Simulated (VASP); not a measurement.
# Al2Cu (P4/mmm) in VASP: elastic constants with PBEsol

Aim: the elastic constants of Al2Cu with PBEsol.

All numbers are computed with VASP 6.6.1; they aren't measurements. Logs are shortened: lines on timing, memory, paths and dates and some standing lists are left out, and cuts for length are marked.

## (1) The cell of the first run

Symmetry: P4/mmm, No. 123, tetragonal system. The conventional cell has a = 4.105 Å, b = 4.105 Å, c = 2.891 Å, α = 90.00°, β = 90.00°, γ = 90.00°. Within 3.3 Å of Cu (site symmetry 4/mmm) lie 8 Al at 2.51 Å and 2 Cu at 2.89 Å. Within 3.3 Å of Al (site symmetry mmm) lie 4 Cu at 2.51 Å and 6 Al at 2.89 to 2.90 Å.

## (2) Elastic constants, PBEsol

INCAR

```
PREC = Accurate ; ENCUT = 600
EDIFF = 1E-8 ; ISMEAR = -1
SIGMA = 0.05 ; LREAL = F
LASPH = T ; NELM = 60
ALGO = Normal ; ISIF = 3
LWAVE = F ; LCHARG = F
GGA = PS ; NBANDS = 16
IBRION = 6 ; NFREE = 2
POTIM = 0.015 ; NSW = 1
```

KPOINTS

```
Automatic mesh
0
Gamma
  6 6 8
```

POSCAR

```
Al2Cu
1.0
    4.1051820000      0.0000000000      0.0000000000
    0.0000000000      4.1051820000      0.0000000000
    0.0000000000      0.0000000000      2.8913130000
Cu Al
1 2
Direct
    0.0000000000      0.0000000000      0.0000000000
    0.0000000000      0.5000000000      0.5000000000
    0.5000000000      0.0000000000      0.5000000000
```

Potentials or basis: VASP PAW PBE potentials, release 64 (Cu, Al).

The run is started by

```bash
> cat potpaw_PBE.64/Cu/POTCAR potpaw_PBE.64/Al/POTCAR > POTCAR
> mpirun -np 1 vasp_std > vasp.out
```

OUTCAR:

```text
PREC = Accurate
   ENCUT = 600
   EDIFF = 1E-8
   ISMEAR = -1
   LREAL = F
   LASPH = T
   NELM = 60
   ISIF = 3
   GGA = PS
   IBRION = 6
   NFREE = 2
   POTIM = 0.015
   NSW = 1

 ion  position               nearest neighbor table
   1  0.000  0.000  0.000-   2 2.51   3 2.51   2 2.51   3 2.51   2 2.51   2 2.51   3 2.51   3 2.51

   2  0.000  0.500  0.500-   1 2.51   1 2.51   1 2.51   1 2.51   3 2.90   3 2.90   3 2.90   3 2.90

   3  0.500  0.000  0.500-   1 2.51   1 2.51   1 2.51   1 2.51   2 2.90   2 2.90   2 2.90   2 2.90

  LATTYP: Found a simple tetragonal cell.
 ALAT       =     4.1051820000
 C/A-ratio  =     0.7043081159

  Lattice vectors:

 A1 = (   4.1051820000,   0.0000000000,   0.0000000000)
 A2 = (   0.0000000000,   4.1051820000,   0.0000000000)
 A3 = (   0.0000000000,   0.0000000000,   2.8913130000)

Analysis of symmetry for initial positions (statically):
=====================================================================
 Subroutine PRICEL returns:
 Original cell was already a primitive cell.

 Routine SETGRP: Setting up the symmetry group for a
 simple tetragonal supercell.

 Subroutine GETGRP returns: Found 16 space group operations
 (whereof 16 operations were pure point group operations)
 out of a pool of 16 trial point group operations.

The static configuration has the point symmetry D_4h.

Analysis of symmetry for dynamics (positions and initial velocities):
=====================================================================
 Subroutine PRICEL returns:
 Original cell was already a primitive cell.

 Routine SETGRP: Setting up the symmetry group for a
 simple tetragonal supercell.

 Subroutine GETGRP returns: Found 16 space group operations
 (whereof 16 operations were pure point group operations)
 out of a pool of 16 trial point group operations.

The dynamic configuration has the point symmetry D_4h.

 Subroutine INISYM returns: Found 16 space group operations
 (whereof 16 operations are pure point group operations),
 and found     1 'primitive' translations

----------------------------------------------------------------------------------------

                                     Primitive cell

  volume of cell :      48.7259

  direct lattice vectors                    reciprocal lattice vectors
     4.105182000  0.000000000  0.000000000     0.243594559  0.000000000  0.000000000
     0.000000000  4.105182000  0.000000000     0.000000000  0.243594559  0.000000000
     0.000000000  0.000000000  2.891313000     0.000000000  0.000000000  0.345863627

  length of vectors
     4.105182000  4.105182000  2.891313000     0.243594559  0.243594559  0.345863627

  position of ions in fractional coordinates (direct lattice)
     0.000000000  0.000000000  0.000000000
     0.000000000  0.500000000  0.500000000
     0.500000000  0.000000000  0.500000000

  ion indices of the primitive-cell ions
   primitive index   ion index
                 1           1
                 2           2
                 3           3

----------------------------------------------------------------------------------------

 KPOINTS: Automatic mesh

Automatic generation of k-mesh.
 Grid dimensions read from file:
 generate k-points for:    6    6    8

 Generating k-lattice:

[... 101 lines left out ...]

 number of electron      16.9999992 magnetization

 Free energy of the ion-electron system (eV)
  ---------------------------------------------------
  ext. energy  EPLUGINS =         0.00000000
  ---------------------------------------------------
  free energy    TOTEN  =       -12.55184070 eV

  energy without entropy =      -12.54199489  energy(sigma->0) =      -12.54691780

------------------------ aborting loop because EDIFF is reached ----------------------------------------

  FORCE on cell =-STRESS in cart. coord.  units (eV):
  Direction    XX          YY          ZZ          XY          YZ          ZX
  --------------------------------------------------------------------------------------
  -------------------------------------------------------------------------------------
  Total       -0.3388123     -0.3388123     -1.0500444      0.0000000      0.0000000      0.0000000
  in kB      -11.1406330    -11.1406330    -34.5269560      0.0000000      0.0000000      0.0000000
  external PRESSURE =     -18.9360740 kB  Pullay stress =       0.0000000 kB
[... 92 lines left out ...]
  FREE ENERGIE OF THE ION-ELECTRON SYSTEM (eV)
  ---------------------------------------------------
  free  energy   TOTEN  =       -12.5511671184 eV

  energy  without entropy=      -12.5421082606  energy(sigma->0) =      -12.54663769

[... ionic steps 4 to 20 ...]

--------------------------------------- Ionic step       21  -------------------------------------------

 number of electron      16.9999992 magnetization

------------------------ aborting loop because EDIFF is reached ----------------------------------------
[... 69 lines left out ...]
--------------------------------------- Ionic step       23  -------------------------------------------

 number of electron      16.9999992 magnetization

 Free energy of the ion-electron system (eV)
  ---------------------------------------------------
  ext. energy  EPLUGINS =         0.00000000
  ---------------------------------------------------
  free energy    TOTEN  =       -12.55151145 eV

  energy without entropy =      -12.54166520  energy(sigma->0) =      -12.54658833

 E-fermi :   7.1442     XC(G=0): -10.4861

 val. band max:        7.1308645439   @ k =   0.0000   0.0000   0.1250
 cond. band min:       7.1612672320   @ k =  -0.3333   0.5000   0.5000
 fundamental gap:      0.0304026881
 Fermi energy:         7.1441542664

 k-point     1 :       0.0000    0.0000    0.0000
  band No.  band energies     occupation
      1      -3.4636      2.00000
      2       1.6614      2.00000
      3       2.1678      2.00000
      4       2.8297      2.00000
      5       3.0147      2.00000
      6       3.0149      2.00000
[... 433 lines left out ...]
      3       2.3946      2.00000
      4       2.4744      2.00000
      5       2.7734      2.00000
      6       2.8661      2.00000
[... 8 lines left out ...]
     15      16.8365      0.00000
     16      16.9523      0.00000

 [... further k-points ...]
[... 5 lines left out ...]
  --------------------------------------------------------------------------------------
  -------------------------------------------------------------------------------------
  Total       -0.3412471     -0.3383252     -1.0518959      0.0000000      0.0000000      0.0000000
  in kB      -11.2206920    -11.1246138    -34.5878365      0.0000000      0.0000000      0.0000000
  external PRESSURE =     -18.9777141 kB  Pullay stress =       0.0000000 kB
[... 18 lines left out ...]
  FREE ENERGIE OF THE ION-ELECTRON SYSTEM (eV)
  ---------------------------------------------------
  free  energy   TOTEN  =       -12.5515114453 eV

  energy  without entropy=      -12.5416652047  energy(sigma->0) =      -12.54658833

 INTERNAL STRAIN TENSORS FROM STRAINED CELLS
 ============================================

 INTERNAL STRAIN TENSOR FOR ION    1 for displacements in x,y,z  (eV/Angst):
          X           Y           Z          XY          YZ          ZX
  --------------------------------------------------------------------------------
  x     0.00000     0.00000     0.00000     0.00000     0.00000     0.00000
  y     0.00000     0.00000     0.00000     0.00000     0.00000     0.00000
  z     0.00000     0.00000     0.00000     0.00000     0.00000     0.00000

 INTERNAL STRAIN TENSORS FROM DISPLACED ATOMS
 ============================================

 INTERNAL STRAIN TENSOR FOR ION    1 for displacements in x,y,z  (eV/Angst):
          X           Y           Z          XY          YZ          ZX
  --------------------------------------------------------------------------------
  x     0.00000     0.00000     0.00000     0.00000     0.00000     0.00000
  y     0.00000     0.00000     0.00000     0.00000     0.00000     0.00000
  z     0.00000     0.00000     0.00000     0.00000     0.00000     0.00000

 INTERNAL STRAIN TENSOR FOR ION    3 for displacements in x,y,z  (eV/Angst):
          X           Y           Z          XY          YZ          ZX
  --------------------------------------------------------------------------------
  x     0.00000     0.00000     0.00000     0.00000     0.00000     0.00000
  y     0.00000     0.00000     0.00000     0.00000     0.00000     0.00000
  z     0.00000     0.00000     0.00000     0.00000     0.00000     0.00000

 Eigenvectors and eigenvalues of the dynamical matrix
 ----------------------------------------------------

   1 f  =   10.167302 THz    63.883040 2PiTHz  339.144677 cm-1    42.048562 meV
             X         Y         Z           dx          dy          dz
      0.000000  0.000000  0.000000    -0.337215    0.262094    0.000000
      0.000000  2.052591  1.445656    -0.174739   -0.538010   -0.000000
      2.052591  0.000000  1.445656     0.692213    0.135813    0.000000
[... 43 lines left out ...]
   9 f/i=    0.010951 THz     0.068808 2PiTHz    0.365291 cm-1     0.045290 meV
             X         Y         Z           dx          dy          dz
      0.000000  0.000000  0.000000    -0.000000    0.000000    0.736470
      0.000000  2.052591  1.445656    -0.000000    0.000000    0.478337
      2.052591  0.000000  1.445656    -0.000000    0.000000    0.478337

--------------------------------------------------------------------------------------------------------

 ELASTIC MODULI CONTR FROM IONIC RELAXATION (kBar)
 Direction    XX          YY          ZZ          XY          YZ          ZX
 --------------------------------------------------------------------------------
 XX           0.0000      0.0000      0.0000      0.0000      0.0000      0.0000
 YY           0.0000      0.0000      0.0000      0.0000      0.0000      0.0000
 ZZ           0.0000      0.0000      0.0000      0.0000      0.0000      0.0000
 XY           0.0000      0.0000      0.0000      0.0000      0.0000      0.0000
 YZ           0.0000      0.0000      0.0000      0.0000      0.0000      0.0000
 ZX           0.0000      0.0000      0.0000      0.0000      0.0000      0.0000
 --------------------------------------------------------------------------------

 TOTAL ELASTIC MODULI (kBar)
 Direction    XX          YY          ZZ          XY          YZ          ZX
 --------------------------------------------------------------------------------
 XX        1723.8988     20.8321    916.9959      0.0000      0.0000      0.0000
 YY          20.8321   1723.8988    916.9959      0.0000      0.0000      0.0000
 ZZ         916.9959    916.9959    750.0355      0.0000     -0.0000      0.0000
 XY           0.0000      0.0000      0.0000    505.8804      0.0000      0.0000
 YZ           0.0000      0.0000     -0.0000      0.0000    514.5320      0.0000
 ZX           0.0000      0.0000      0.0000      0.0000      0.0000    514.5319
 --------------------------------------------------------------------------------
```

Wall time 40 min (1 thread of AMD EPYC 7R13, shared host); peak memory 0.31 GiB.

What came out:

- Voigt bulk modulus: 86 GPa
- Highest phonon frequency at Γ, LO-TO splitting left out: 339 cm⁻¹

Phonon frequencies in cm⁻¹ (negative: imaginary):
```
              q point                    frequencies
(0.000, 0.000, 0.000)  0 0 0 147 147 177 226 339 339
```

Elastic tensor in Voigt notation (GPa, in the Cartesian axes of the cell as first typed):
```
171   1  89   0   0   0
  1 171  89   0   0   0
 89  89  72   0   0   0
  0   0   0  51   0   0
  0   0   0   0  51   0
  0   0   0   0   0  51
```

Clamped-ion elastic tensor (GPa):
```
171   1  89   0   0   0
  1 171  89   0   0   0
 89  89  72   0   0   0
  0   0   0  51   0   0
  0   0   0   0  51   0
  0   0   0   0   0  51
```

On the elastic constants: the pressures along x, y and z are −1.1, −1.1 and −3.5 GPa, from the first "in kB" line of OUTCAR. With IBRION = 6, VASP's tables follow a convention in which the nine constants of the upper-left block (C11, C12, …, C33) lack the cell's pressure, while stability, moduli and sound speeds follow from the slopes of stress against strain, which include it. So each of those nine had the mean of the pressures along its two axes added, and the others, such as C44, are unchanged. For a stress that isn't hydrostatic this is approximate, and the constants may still be off by about 2.3 GPa. That makes C11 171 GPa in place of 172, and the Voigt bulk modulus 86 GPa in place of 88. The table in the OUTCAR excerpt is as VASP printed it.

Caveat: the cell is under stress, which shifts elastic constants; the elastic tensor has a negative eigenvalue, so either the cell is unstable as it stands or the mesh is too thin; the PAW data sets were made with another functional, which shifts forces and pressure a little.
